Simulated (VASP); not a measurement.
# In4Ru (Pm-3m) in VASP: a series of runs, part 2 of 2

VASP 6.6.1. Earlier steps stand in the parts before.

## 3. Relaxation of cell and atoms, PBE

This run uses another cell than the first one, of 21.55 Å³/atom.

File INCAR:

```
PREC = Accurate ; ENCUT = 560
EDIFF = 1E-7 ; ISMEAR = 0
SIGMA = 0.2 ; LREAL = F
LASPH = T ; NELM = 120
ALGO = Normal ; ISIF = 3
LWAVE = F ; LCHARG = F
GGA = PE ; IBRION = 2
NSW = 36 ; EDIFFG = -0.08
GGA_COMPAT = F ; NELMIN = 4
```

File KPOINTS:

```
Automatic mesh
0
Gamma
  4 4 4
```

File POSCAR:

```
In4Ru
1.0
    4.7582849800      0.0000000000      0.0000000000
    0.0000000000      4.7582849800      0.0000000000
    0.0000000000      0.0000000000      4.7582849800
In Ru
4 1
Direct
    0.5000000000      0.5000000000      0.5000000000
    0.0000000000      0.5000000000      0.5000000000
    0.5000000000      0.0000000000      0.5000000000
    0.5000000000      0.5000000000      0.0000000000
    0.0000000000      0.0000000000      0.0000000000
```

Potentials or basis: VASP PAW PBE potentials, release 64 (In_d, Ru_sv).

Command:

```console
$ cat potpaw_PBE.64/In_d/POTCAR potpaw_PBE.64/Ru_sv/POTCAR > POTCAR
$ mpirun -np 1 vasp_std > vasp.out
```

OUTCAR:

```text
PREC = Accurate
   ENCUT = 560
   EDIFF = 1E-7
   ISMEAR = 0
   LREAL = F
   LASPH = T
   NELM = 120
   ISIF = 3
   GGA = PE
   IBRION = 2
   NSW = 36
   EDIFFG = -0.08
   NELMIN = 4

 ion  position               nearest neighbor table
   1  0.500  0.500  0.500-   2 2.38   3 2.38   4 2.38   4 2.38   3 2.38   2 2.38
   2  0.000  0.500  0.500-   1 2.38   1 2.38   4 3.36   5 3.36   4 3.36   5 3.36   3 3.36   5 3.36
                             5 3.36   3 3.36   3 3.36   4 3.36   4 3.36   3 3.36
   3  0.500  0.000  0.500-   1 2.38   1 2.38   4 3.36   5 3.36   4 3.36   5 3.36   2 3.36   2 3.36
                             4 3.36   4 3.36   2 3.36   5 3.36   5 3.36   2 3.36
   4  0.500  0.500  0.000-   1 2.38   1 2.38   3 3.36   5 3.36   2 3.36   2 3.36   3 3.36   3 3.36
                             5 3.36   3 3.36   2 3.36   5 3.36   2 3.36   5 3.36
   5  0.000  0.000  0.000-   2 3.36   3 3.36   4 3.36   2 3.36   3 3.36   2 3.36   4 3.36   2 3.36
                             3 3.36   4 3.36   3 3.36   4 3.36

  LATTYP: Found a simple cubic cell.
 ALAT       =     4.7582849800

  Lattice vectors:

 A1 = (   4.7582849800,   0.0000000000,   0.0000000000)
 A2 = (   0.0000000000,   4.7582849800,   0.0000000000)
 A3 = (   0.0000000000,   0.0000000000,   4.7582849800)

Analysis of symmetry for initial positions (statically):
=====================================================================
 Subroutine PRICEL returns:
 Original cell was already a primitive cell.

 Routine SETGRP: Setting up the symmetry group for a
 simple cubic supercell.

 Subroutine GETGRP returns: Found 48 space group operations
 (whereof 48 operations were pure point group operations)
 out of a pool of 48 trial point group operations.

The static configuration has the point symmetry O_h .

Analysis of symmetry for dynamics (positions and initial velocities):
=====================================================================
 Subroutine PRICEL returns:
 Original cell was already a primitive cell.

 Routine SETGRP: Setting up the symmetry group for a
 simple cubic supercell.

 Subroutine GETGRP returns: Found 48 space group operations
 (whereof 48 operations were pure point group operations)
 out of a pool of 48 trial point group operations.

The dynamic configuration has the point symmetry O_h .

 Subroutine INISYM returns: Found 48 space group operations
 (whereof 48 operations are pure point group operations),
 and found     1 'primitive' translations

----------------------------------------------------------------------------------------

                                     Primitive cell

  volume of cell :     107.7336

  direct lattice vectors                    reciprocal lattice vectors
     4.758284980  0.000000000  0.000000000     0.210159754  0.000000000  0.000000000
     0.000000000  4.758284980  0.000000000     0.000000000  0.210159754  0.000000000
     0.000000000  0.000000000  4.758284980     0.000000000  0.000000000  0.210159754

  length of vectors
     4.758284980  4.758284980  4.758284980     0.210159754  0.210159754  0.210159754

  position of ions in fractional coordinates (direct lattice)
     0.500000000  0.500000000  0.500000000
     0.000000000  0.500000000  0.500000000
     0.500000000  0.000000000  0.500000000
     0.500000000  0.500000000  0.000000000
     0.000000000  0.000000000  0.000000000

  ion indices of the primitive-cell ions
   primitive index   ion index
                 1           1
                 2           2
                 3           3
                 4           4
                 5           5

----------------------------------------------------------------------------------------

 KPOINTS: Automatic mesh

Automatic generation of k-mesh.
 Grid dimensions read from file:
 generate k-points for:    4    4    4

 Generating k-lattice:

  Cartesian coordinates                     Fractional coordinates (reciprocal lattice)
     0.052539938  0.000000000  0.000000000     0.250000000  0.000000000  0.000000000
     0.000000000  0.052539938  0.000000000     0.000000000  0.250000000  0.000000000
     0.000000000  0.000000000  0.052539938     0.000000000  0.000000000  0.250000000

  Length of vectors
     0.052539938  0.052539938  0.052539938

  Shift w.r.t. Gamma in fractional coordinates (k-lattice)
     0.000000000  0.000000000  0.000000000

 Subroutine IBZKPT returns following result:
 ===========================================

 Found     10 irreducible k-points:

 Following reciprocal coordinates:
            Coordinates               Weight
  0.000000  0.000000  0.000000      1.000000
  0.250000  0.000000  0.000000      6.000000
  0.500000  0.000000  0.000000      3.000000
  0.250000  0.250000  0.000000     12.000000
  0.500000  0.250000  0.000000     12.000000
  0.500000  0.500000  0.000000      3.000000
  0.250000  0.250000  0.250000      8.000000
  0.500000  0.250000  0.250000     12.000000
  0.500000  0.500000  0.250000      6.000000
  0.500000  0.500000  0.500000      1.000000
   k-points           NKPTS =     10   k-points in BZ     NKDIM =     10   number of bands    NBANDS=     40
   number of dos      NEDOS =    301   number of ions     NIONS =      5
   total plane-waves  NPLWV =  64000
   dimension x,y,z NGX =    40 NGY =   40 NGZ =   40
   dimension x,y,z NGXF=    80 NGYF=   80 NGZF=   80
   ions per type =               4   1
   NGX,Y,Z   is equivalent  to a cutoff of  13.98, 13.98, 13.98 a.u.
   NGXF,Y,Z  is equivalent  to a cutoff of  27.95, 27.95, 27.95 a.u.
 SYSTEM =  unknown system
   PREC   = accura    normal or accurate (medium, high low for compatibility)
   ISTART =      0    job   : 0-new  1-cont  2-samecut
   ICHARG =      2    charge: 1-file 2-atom 10-const
   ISPIN  =      1    spin polarized calculation?
   LNONCOLLINEAR =      F non collinear calculations
   LSORBIT =      F    spin-orbit coupling
   LASPH  =      T    aspherical Exc in radial PAW
   ENCUT  =  560.0 eV  41.16 Ry    6.42 a.u.   9.18  9.18  9.18*2*pi/ulx,y,z
   NELM   =    120;   NELMIN=  4; NELMDL= -5     # of ELM steps
   EDIFF  = 0.1E-06   stopping-criterion for ELM
   LREAL  =      F    real-space projection
   EDIFFG = -.8E-01   stopping-criterion for IOM
   NSW    =     36    number of steps for IOM
   IBRION =      2    ionic relax: 0-MD 1-quasi-New 2-CG
   NFREE  =      1    steps in history (QN), initial steepest desc. (CG)
   ISIF   =      3    stress and relaxation
   ISYM   =      2    0-nonsym 1-usesym 2-fastsym
   POTIM  = 0.5000    time-step for ionic-motion
   TEBEG  =    0.0;   TEEND  =   0.0 temperature during run
   PSTRESS=    0.0 pullay stress
   NELECT =      68.0000    total number of electrons
   NUPDOWN=      -1.0000    fix difference up-down
   EMIN   =  10.00;   EMAX   =-10.00  energy-range for DOS
   EFERMI =   0.00;   METHOD = LEGACY
   ISMEAR =     0;   SIGMA  =   0.20  broadening in eV -4-tet -1-fermi 0-gaus
   EFERMI_NEDOS =   21; number of points for ismear=-14 and -15
   IALGO  =     38    algorithm
   IMIX   =      4    mixing-type and parameters
     AMIX     =   0.40;   BMIX     =  1.00
     AMIX_MAG =   1.60;   BMIX_MAG =  1.00
  volume/ion in A,a.u.               =      21.55       145.40
  Fermi-wavevector in a.u.,A,eV,Ry     =   1.404303  2.653747 26.831582  1.972066
  Thomas-Fermi vector in A             =   2.526878
   LORBIT       =      0    0 simple, 1 ext, 2 COOP (PROOUT), +10 PAW based schemes
   GGA     = PE    functional components
   LHFCALC =     F    Hartree Fock is set to
   AEXX    =    0.0000 exact exchange contribution
   IVDW    =     0    specifies the selected vdW correction
   LEPSILON=     F    determine dielectric tensor
   LRPA    =     F    only Hartree local field effects (RPA)
 conjugate gradient relaxation of ions
 non-spin polarized calculation
 Gauss-broadening in eV      SIGMA  =   0.20
  energy-cutoff  :      560.00
  volume of cell :      107.73
 maximum number of plane-waves:      3250
 NGX is ok and might be reduce to    40

--------------------------------------- Ionic step        1  -------------------------------------------

 number of electron      68.0000030 magnetization

 Free energy of the ion-electron system (eV)
  ---------------------------------------------------
  ext. energy  EPLUGINS =         0.00000000
  ---------------------------------------------------
  free energy    TOTEN  =        -9.25458700 eV

  energy without entropy =       -9.13975932  energy(sigma->0) =       -9.19717316

 E-fermi :   9.4262     XC(G=0): -11.1009

 val. band max:        9.4209246764   @ k =   0.5000   0.5000   0.2500
 cond. band min:       9.4606339536   @ k =   0.2500   0.2500   0.2500
 fundamental gap:      0.0397092772
 Fermi energy:         9.4261822838

 k-point     1 :       0.0000    0.0000    0.0000
  band No.  band energies     occupation
      1     -61.8964      2.00000
      2     -31.9280      2.00000
      3     -31.9280      2.00000
      4     -31.9280      2.00000
      5      -8.5699      2.00000
      6      -8.5699      2.00000
[... 970 lines left out ...]
  energy  without entropy=      -12.4359509269  energy(sigma->0) =      -12.54467607

--------------------------------------- Ionic step        4  -------------------------------------------

 number of electron      67.9999979 magnetization

 Free energy of the ion-electron system (eV)
  ---------------------------------------------------
  ext. energy  EPLUGINS =         0.00000000
  ---------------------------------------------------
  free energy    TOTEN  =       -12.65644276 eV

  energy without entropy =      -12.43170780  energy(sigma->0) =      -12.54407528

 E-fermi :   5.1672     XC(G=0):  -9.2425

 val. band max:        5.1655487531   @ k =   0.5000   0.5000   0.5000
 cond. band min:       5.2264045796   @ k =   0.5000   0.0000   0.0000
 fundamental gap:      0.0608558265
 Fermi energy:         5.1672419816

 k-point     1 :       0.0000    0.0000    0.0000
  band No.  band energies     occupation
      1     -66.0435      2.00000
      2     -36.0801      2.00000
      3     -36.0801      2.00000
      4     -36.0801      2.00000
      5     -10.8271      2.00000
      6     -10.8271      2.00000
[... 451 lines left out ...]
  FREE ENERGIE OF THE ION-ELECTRON SYSTEM (eV)
  ---------------------------------------------------
  free  energy   TOTEN  =       -12.6564427635 eV

  energy  without entropy=      -12.4317078020  energy(sigma->0) =      -12.54407528

 reached required accuracy - stopping structural energy minimisation
```

OSZICAR:

```text
N       E                     dE             d eps       ncg     rms          rms(c)
DAV:   1     0.856315200240E+03    0.85632E+03   -0.34696E+04   800   0.261E+03
DAV:   2     0.970066246995E+02   -0.75931E+03   -0.75045E+03   800   0.660E+02
[... 79 lines left out ...]
DAV:   8    -0.126564529166E+02   -0.65406E-06   -0.15156E-04  1112   0.119E-01    0.170E-02
DAV:   9    -0.126564454409E+02    0.74757E-05   -0.21015E-05  1000   0.496E-02    0.805E-03
DAV:  10    -0.126564427950E+02    0.26459E-05   -0.49814E-06  1120   0.212E-02    0.631E-03
DAV:  11    -0.126564432436E+02   -0.44862E-06   -0.19601E-06  1064   0.181E-02    0.164E-03
DAV:  12    -0.126564427978E+02    0.44583E-06   -0.11543E-07   448   0.572E-03    0.777E-04
DAV:  13    -0.126564427635E+02    0.34339E-07   -0.39025E-08   400   0.164E-03
   4 F= -.12656443E+02 E0= -.12544075E+02  d E =-.340186E+01
```

CONTCAR:

```text
In4Ru
   1.00000000000000
     5.4111018616736901    0.0000000000000000   -0.0000000000000000
    -0.0000000000000000    5.4111018616736901   -0.0000000000000000
     0.0000000000000000    0.0000000000000000    5.4111018616736901
  In              Ru
     4     1
Direct
     0.5000000000000000    0.5000000000000000    0.5000000000000000
     0.0000000000000000    0.5000000000000000    0.5000000000000000
     0.5000000000000000    0.0000000000000000    0.5000000000000000
     0.5000000000000000    0.5000000000000000    0.0000000000000000
     0.0000000000000000    0.0000000000000000    0.0000000000000000

  0.00000000E+00  0.00000000E+00  0.00000000E+00
  0.00000000E+00  0.00000000E+00  0.00000000E+00
  0.00000000E+00  0.00000000E+00  0.00000000E+00
  0.00000000E+00  0.00000000E+00  0.00000000E+00
  0.00000000E+00  0.00000000E+00  0.00000000E+00
```

Wall time 7 min (1 thread of Intel Xeon 6975P-C (Granite Rapids), shared host); peak memory 0.26 GiB.

Results:

```
Free energy                           : -12.6564 eV
Relaxed volume                        : 31.69 Å³/atom
Relaxed cell                          : a = 5.411 Å, b = 5.411 Å, c = 5.411 Å, α = 90.00°, β = 90.00°, γ = 90.00°
Space group after relaxing (to 0.1 Å) : Pm-3m (No. 221)
Energy gained by relaxing             : 680.4 meV/atom
Ionic steps                           : 4
Pressure after relaxing               : -0.2 GPa
Band gap on the k mesh                : zero (bands 34 and 35 overlap by 0.15 eV)
```

The path:
```tsv
step	energy change (eV)	largest force (eV/Å)	pressure (GPa)	volume (Å³)
1	0.0000	0.0000	32.00	107.73
2	-2.9581	0.0000	-3.68	189.72
3	-3.3988	0.0000	0.50	155.17
4	-3.4019	0.0000	-0.18	158.44
```

Final structure:
```
In Ru
1.0
     5.41110    0.00000    0.00000
     0.00000    5.41110    0.00000
     0.00000    0.00000    5.41110
In Ru
4 1
Cartesian
  2.7056 2.7056 2.7056
  0.0000 2.7056 2.7056
  2.7056 0.0000 2.7056
  2.7056 2.7056 0.0000
  0.0000 0.0000 0.0000
```

Caveat: the volume moved by over 15 % at a fixed basis, so the end points are rough; spin-orbit coupling is left out, which moves the levels of the heavy elements.

The gap in the log of VASP goes by the Fermi energy; the results here count the filled bands.